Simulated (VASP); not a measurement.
# Rb (Im-3m) in VASP: further runs

Rb is run at these levels: LDA; tasks: single point, relaxation of cell and atoms.

All numbers are computed with VASP 6.6.1; they aren't measurements. Logs are shortened: lines on timing, memory, paths and dates and some standing lists are left out, and cuts for length are marked.

## (1) The cell of the first run

Symmetry: Im-3m, No. 229, cubic system. Conventional cell: a = 5.396 Å, b = 5.396 Å, c = 5.396 Å, α = 90.00°, β = 90.00°, γ = 90.00°.

## (2) Single point, LDA

Input file INCAR:

```
SYSTEM = Rb
  ALGO = Normal
  EDIFF = 1E-6
  ENCUT = 500
  GGA = CA
  GGA_COMPAT = .False.
  ISIF = 2
  ISMEAR = 0
  LASPH = .True.
  LCHARG = .False.
  LREAL = .False.
  LWAVE = .False.
  NBANDS = 10
  NELM = 120
  PREC = Accurate
  SIGMA = 0.05
```

Input file KPOINTS:

```
k-points
0
Gamma
  6 6 6
  0 0 0
```

Input file POSCAR:

```
Rb
1.0
    4.6726957971     -0.0000000259     -0.0000000448
   -1.5575652413      4.4054598547     -0.0000000448
   -1.5575652413     -2.2027298627      3.8152401868
Rb
1
Direct
    0.0000000000      0.0000000000      0.0000000000
```

Potentials or basis: VASP PAW LDA potentials, release 64 (Rb_sv).

Started as:

```bash
cat potpaw_LDA.64/Rb_sv/POTCAR > POTCAR
mpirun -np 1 vasp_std > vasp.out
```

OUTCAR:

```text
SYSTEM = Rb
   EDIFF = 1E-6
   ENCUT = 500
   GGA = CA
   ISIF = 2
   ISMEAR = 0
   LASPH = .True.
   LREAL = .False.
   NELM = 120
   PREC = Accurate

 ion  position               nearest neighbor table
   1  0.000  0.000  0.000-

  LATTYP: Found a body centered cubic cell.
 ALAT       =     5.3955643526

  Lattice vectors:

 A1 = (   4.6726957971,  -0.0000000259,  -0.0000000448)
 A2 = (  -1.5575652413,   4.4054598547,  -0.0000000448)
 A3 = (  -1.5575652413,  -2.2027298627,   3.8152401868)

Analysis of symmetry for initial positions (statically):
=====================================================================
 Subroutine PRICEL returns:
 Original cell was already a primitive cell.

 Routine SETGRP: Setting up the symmetry group for a
 body centered cubic supercell.

 Subroutine GETGRP returns: Found 48 space group operations
 (whereof 48 operations were pure point group operations)
 out of a pool of 48 trial point group operations.

The static configuration has the point symmetry O_h .

Analysis of symmetry for dynamics (positions and initial velocities):
=====================================================================
 Subroutine PRICEL returns:
 Original cell was already a primitive cell.

 Routine SETGRP: Setting up the symmetry group for a
 body centered cubic supercell.

 Subroutine GETGRP returns: Found 48 space group operations
 (whereof 48 operations were pure point group operations)
 out of a pool of 48 trial point group operations.

The dynamic configuration has the point symmetry O_h .

 Subroutine INISYM returns: Found 48 space group operations
 (whereof 48 operations are pure point group operations),
 and found     1 'primitive' translations

----------------------------------------------------------------------------------------

                                     Primitive cell

  volume of cell :      78.5381

  direct lattice vectors                    reciprocal lattice vectors
     4.672695797 -0.000000026 -0.000000045     0.214009225  0.075663687  0.131053346
    -1.557565241  4.405459855 -0.000000045     0.000000003  0.226991062  0.131053346
    -1.557565241 -2.202729863  3.815240187     0.000000003  0.000000004  0.262106699

  length of vectors
     4.672695797  4.672695797  4.672695797     0.262106699  0.262106699  0.262106699

  position of ions in fractional coordinates (direct lattice)
     0.000000000  0.000000000  0.000000000

  ion indices of the primitive-cell ions
   primitive index   ion index
                 1           1

----------------------------------------------------------------------------------------

 KPOINTS: k-points

Automatic generation of k-mesh.
 Grid dimensions read from file:
 generate k-points for:    6    6    6

 Generating k-lattice:

  Cartesian coordinates                     Fractional coordinates (reciprocal lattice)
     0.035668204  0.012610615  0.021842224     0.166666667 -0.000000000  0.000000000
     0.000000000  0.037831844  0.021842224     0.000000000  0.166666667  0.000000000
     0.000000000  0.000000001  0.043684450     0.000000000  0.000000000  0.166666667

  Length of vectors
     0.043684450  0.043684450  0.043684450

  Shift w.r.t. Gamma in fractional coordinates (k-lattice)
     0.000000000  0.000000000  0.000000000

 Subroutine IBZKPT returns following result:
 ===========================================

 Found     16 irreducible k-points:

 Following reciprocal coordinates:
            Coordinates               Weight
  0.000000  0.000000  0.000000      1.000000
  0.166667  0.000000  0.000000     12.000000
  0.333333  0.000000  0.000000     12.000000
  0.500000  0.000000  0.000000      6.000000
  0.166667  0.166667  0.000000     24.000000
  0.333333  0.166667  0.000000     48.000000
[... 8 lines left out ...]
  0.500000  0.500000  0.333333     12.000000
  0.500000  0.500000  0.500000      1.000000
   k-points           NKPTS =     16   k-points in BZ     NKDIM =     16   number of bands    NBANDS=     10
   number of dos      NEDOS =    301   number of ions     NIONS =      1
   total plane-waves  NPLWV =  46656
   dimension x,y,z NGX =    36 NGY =   36 NGZ =   36
   dimension x,y,z NGXF=    72 NGYF=   72 NGZF=   72
   ions per type =               1
   NGX,Y,Z   is equivalent  to a cutoff of  12.81, 12.81, 12.81 a.u.
   NGXF,Y,Z  is equivalent  to a cutoff of  25.62, 25.62, 25.62 a.u.
 SYSTEM =  Rb
   PREC   = accura    normal or accurate (medium, high low for compatibility)
   ISTART =      0    job   : 0-new  1-cont  2-samecut
   ICHARG =      2    charge: 1-file 2-atom 10-const
   ISPIN  =      1    spin polarized calculation?
   LNONCOLLINEAR =      F non collinear calculations
   LSORBIT =      F    spin-orbit coupling
   LASPH  =      T    aspherical Exc in radial PAW
   ENCUT  =  500.0 eV  36.75 Ry    6.06 a.u.   8.52  8.52  8.52*2*pi/ulx,y,z
   NELM   =    120;   NELMIN=  2; NELMDL= -5     # of ELM steps
   EDIFF  = 0.1E-05   stopping-criterion for ELM
   LREAL  =      F    real-space projection
   EDIFFG = 0.1E-04   stopping-criterion for IOM
   NSW    =      0    number of steps for IOM
   IBRION =     -1    ionic relax: 0-MD 1-quasi-New 2-CG
   NFREE  =      0    steps in history (QN), initial steepest desc. (CG)
   ISIF   =      2    stress and relaxation
   ISYM   =      2    0-nonsym 1-usesym 2-fastsym
   POTIM  = 0.5000    time-step for ionic-motion
   TEBEG  =    0.0;   TEEND  =   0.0 temperature during run
   PSTRESS=    0.0 pullay stress
   NELECT =       9.0000    total number of electrons
   NUPDOWN=      -1.0000    fix difference up-down
   EMIN   =  10.00;   EMAX   =-10.00  energy-range for DOS
   EFERMI =   0.00;   METHOD = LEGACY
   ISMEAR =     0;   SIGMA  =   0.05  broadening in eV -4-tet -1-fermi 0-gaus
   EFERMI_NEDOS =   21; number of points for ismear=-14 and -15
   IALGO  =     38    algorithm
   IMIX   =      4    mixing-type and parameters
     AMIX     =   0.40;   BMIX     =  1.00
     AMIX_MAG =   1.60;   BMIX_MAG =  1.00
  volume/ion in A,a.u.               =      78.54       530.00
  Fermi-wavevector in a.u.,A,eV,Ry     =   0.795174  1.502661  8.602985  0.632302
  Thomas-Fermi vector in A             =   1.901450
   LORBIT       =      0    0 simple, 1 ext, 2 COOP (PROOUT), +10 PAW based schemes
   GGA     = CA    functional components
   LHFCALC =     F    Hartree Fock is set to
   AEXX    =    0.0000 exact exchange contribution
   IVDW    =     0    specifies the selected vdW correction
   LEPSILON=     F    determine dielectric tensor
   LRPA    =     F    only Hartree local field effects (RPA)
 non-spin polarized calculation
 Gauss-broadening in eV      SIGMA  =   0.05
  energy-cutoff  :      500.00
  volume of cell :       78.54
 maximum number of plane-waves:      2006
 NGX is ok and might be reduce to    36

 number of electron       9.0000000 magnetization

 Free energy of the ion-electron system (eV)
  ---------------------------------------------------
  ext. energy  EPLUGINS =         0.00000000
  ---------------------------------------------------
  free energy    TOTEN  =        -1.04033740 eV

  energy without entropy =       -1.03414544  energy(sigma->0) =       -1.03724142

 E-fermi :   0.1529     XC(G=0):  -6.0663

 val. band max:       -0.0657468125   @ k =   0.1667   0.1667   0.1667
 cond. band min:       0.1584258934   @ k =   0.3333   0.1667   0.0000
 fundamental gap:      0.2241727059
 Fermi energy:         0.1528637408

 k-point     1 :       0.0000    0.0000    0.0000
  band No.  band energies     occupation
      1     -28.5904      2.00000
      2     -12.6712      2.00000
      3     -12.6712      2.00000
      4     -12.6712      2.00000
      5      -2.0550      2.00000
      6       3.8393      0.00000
      7       3.8393      0.00000
      8       3.8393      0.00000
      9       4.9283      0.00000
     10       4.9283      0.00000

 k-point     2 :       0.1667    0.0000    0.0000
  band No.  band energies     occupation
      1     -28.5882      2.00000
      2     -12.7133      2.00000
      3     -12.6846      2.00000
      4     -12.6713      2.00000
      5      -1.6826      2.00000
      6       3.2712      0.00000
      7       3.4399      0.00000
      8       4.2003      0.00000
      9       4.6311      0.00000
     10       4.8567      0.00000

 k-point     3 :       0.3333    0.0000    0.0000
  band No.  band energies     occupation
      1     -28.5838      2.00000
      2     -12.7949      2.00000
      3     -12.7112      2.00000
      4     -12.6715      2.00000
      5      -0.6918      2.00000
      6       2.0314      0.00000
      7       2.8877      0.00000
      8       4.7880      0.00000
      9       5.0050      0.00000
     10       5.2359      0.00000

 k-point     4 :       0.5000    0.0000    0.0000
  band No.  band energies     occupation
      1     -28.5816      2.00000
      2     -12.8344      2.00000
      3     -12.7244      2.00000
      4     -12.6717      2.00000
      5       0.2937      0.00007
      6       1.0930      0.00000
      7       2.6736      0.00000
      8       4.5984      0.00000
      9       5.5787      0.00000
     10       5.7728      0.00000
[... 118 lines left out ...]
 k-point    14 :      -0.3333    0.3333    0.3333
  band No.  band energies     occupation
      1     -28.5783      2.00000
      2     -12.7786      2.00000
      3     -12.7561      2.00000
      4     -12.7561      2.00000
      5       0.4282      0.00000
      6       1.8203      0.00000
      7       3.3877      0.00000
      8       3.3877      0.00000
      9       3.7793      0.00000
     10       5.4860      0.00000

 k-point    15 :       0.5000    0.5000    0.3333
  band No.  band energies     occupation
      1     -28.5765      2.00000
      2     -12.7983      2.00000
      3     -12.7709      2.00000
      4     -12.7582      2.00000
      5       1.2138      0.00000
      6       1.3093      0.00000
      7       2.9029      0.00000
      8       3.4649      0.00000
      9       4.2227      0.00000
     10       6.2018      0.00000

 k-point    16 :       0.5000    0.5000    0.5000
  band No.  band energies     occupation
      1     -28.5748      2.00000
      2     -12.7861      2.00000
      3     -12.7861      2.00000
      4     -12.7861      2.00000
      5       1.2935      0.00000
      6       1.2935      0.00000
      7       3.7809      0.00000
      8       3.7809      0.00000
      9       3.7809      0.00000
     10       5.5806      0.00000

------------------------ aborting loop because EDIFF is reached ----------------------------------------

  FORCE on cell =-STRESS in cart. coord.  units (eV):
  Direction    XX          YY          ZZ          XY          YZ          ZX
  --------------------------------------------------------------------------------------
  -------------------------------------------------------------------------------------
  Total       -0.0088982     -0.0088982     -0.0088982      0.0000000      0.0000000     -0.0000000
  in kB       -0.1815236     -0.1815236     -0.1815236      0.0000000      0.0000000     -0.0000000
  external PRESSURE =      -0.1815236 kB  Pullay stress =       0.0000000 kB

 VOLUME and BASIS-vectors are now :
 -----------------------------------------------------------------------------
  energy-cutoff  :      500.00
  volume of cell :       78.54
      direct lattice vectors                 reciprocal lattice vectors
     4.672695797 -0.000000026 -0.000000045     0.214009225  0.075663687  0.131053346
    -1.557565241  4.405459855 -0.000000045     0.000000003  0.226991062  0.131053346
    -1.557565241 -2.202729863  3.815240187     0.000000003  0.000000004  0.262106699

 POSITION                                       TOTAL-FORCE (eV/Angst)
 -----------------------------------------------------------------------------------
      0.00000      0.00000      0.00000         0.000000      0.000000      0.000000
 -----------------------------------------------------------------------------------
    total drift:                                0.000000      0.000000     -0.000000

  FREE ENERGIE OF THE ION-ELECTRON SYSTEM (eV)
  ---------------------------------------------------
  free  energy   TOTEN  =        -1.0403373965 eV

  energy  without entropy=       -1.0341454413  energy(sigma->0) =       -1.03724142
```

Run time: 7.3 s. Hardware: 1 thread of Intel Xeon 8481C, shared host; peak memory 0.16 GiB.

What came out:

* Free energy: -1.0403 eV
* Pressure: 0.0 GPa
* Band gap on the k mesh: zero (an odd number of electrons rules out a gap without spin polarisation)

Levels at points of the mesh, in eV from the Fermi level:
```
           k point  band 2  band 3  band 4  band 5  band 6  band 7
(0.00, 0.00, 0.00)  -12.82  -12.82  -12.82   -2.21    3.69    3.69
(0.50, 0.00, 0.00)  -12.99  -12.88  -12.82    0.14    0.94    2.52
(0.50, 0.50, 0.50)  -12.94  -12.94  -12.94    1.14    1.14    3.63
```

## (3) Relaxation of cell and atoms, LDA

This run uses another cell than the first one, of 88.04 Å³/atom.

Input file INCAR:

```
SYSTEM = Rb
  PREC = Accurate
  ENCUT = 500
  EDIFF = 1E-7
  ISMEAR = 0
  SIGMA = 0.05
  LREAL = .FALSE.
  LASPH = .TRUE.
  NELM = 120
  ALGO = Normal
  ISIF = 3
  LWAVE = .FALSE.
  LCHARG = .FALSE.
  GGA = CA
  IBRION = 2
  NSW = 80
  EDIFFG = -0.01
  GGA_COMPAT = .FALSE.
  NELMIN = 4
```

Input file KPOINTS:

```
regular mesh
0
G
  6 6 6
  0 0 0
```

Input file POSCAR:

```
Rb
1.0
    4.8540720000      0.0000000000      0.0000000000
   -1.6180239493      4.5764629880      0.0000000000
   -1.6180239493     -2.2882313865      3.9633332692
Rb
1
Direct
    0.0000000000      0.0000000000      0.0000000000
```

Potentials or basis: VASP PAW LDA potentials, release 64 (Rb_sv).

Started as:

```bash
cat potpaw_LDA.64/Rb_sv/POTCAR > POTCAR
mpirun -np 1 vasp_std > vasp.out
```

Wall time 24 s (1 thread of Intel Xeon (Emerald Rapids), shared host); peak memory 0.17 GiB.

Results (log left out):

* Free energy: -1.0405 eV
* Relaxed volume: 78.21 Å³/atom
* Relaxed cell: a = 4.666 Å, b = 4.666 Å, c = 4.666 Å, α = 109.47°, β = 109.47°, γ = 109.47°
* Space group after relaxing (to 0.1 Å): Im-3m (No. 229)
* Energy gained by relaxing: 11.4 meV/atom
* Ionic steps: 4
* Pressure after relaxing: 0.0 GPa
* Band gap on the k mesh: zero (an odd number of electrons rules out a gap without spin polarisation)

Step by step:
| step | energy change (eV) | largest force (eV/Å) | pressure (GPa) | volume (Å³) |
| --- | --- | --- | --- | --- |
| 1 | 0.0000 | 0.0000 | -0.34 | 88.04 |
| 2 | -0.0045 | 0.0000 | -0.27 | 85.70 |
| 3 | -0.0110 | 0.0000 | -0.06 | 79.79 |
| 4 | -0.0114 | 0.0000 | 0.00 | 78.21 |

Final structure:
```
Rb
1.0
     4.66621    0.00000    0.00000
    -1.55540    4.39935    0.00000
    -1.55540   -2.19967    3.80994
Rb
1
Cartesian
  4.6662 0.0000 0.0000
```

Levels at points of the mesh, in eV from the Fermi level:
```csv
k point,band 2,band 3,band 4,band 5,band 6,band 7
"(0.00, 0.00, 0.00)",-12.82,-12.82,-12.82,-2.21,3.69,3.69
"(0.50, 0.00, 0.00)",-12.99,-12.88,-12.82,0.14,0.94,2.52
"(0.50, 0.50, 0.50)",-12.94,-12.94,-12.94,1.14,1.14,3.64
```

The gap in the log of VASP goes by the Fermi energy; the results here count the filled bands.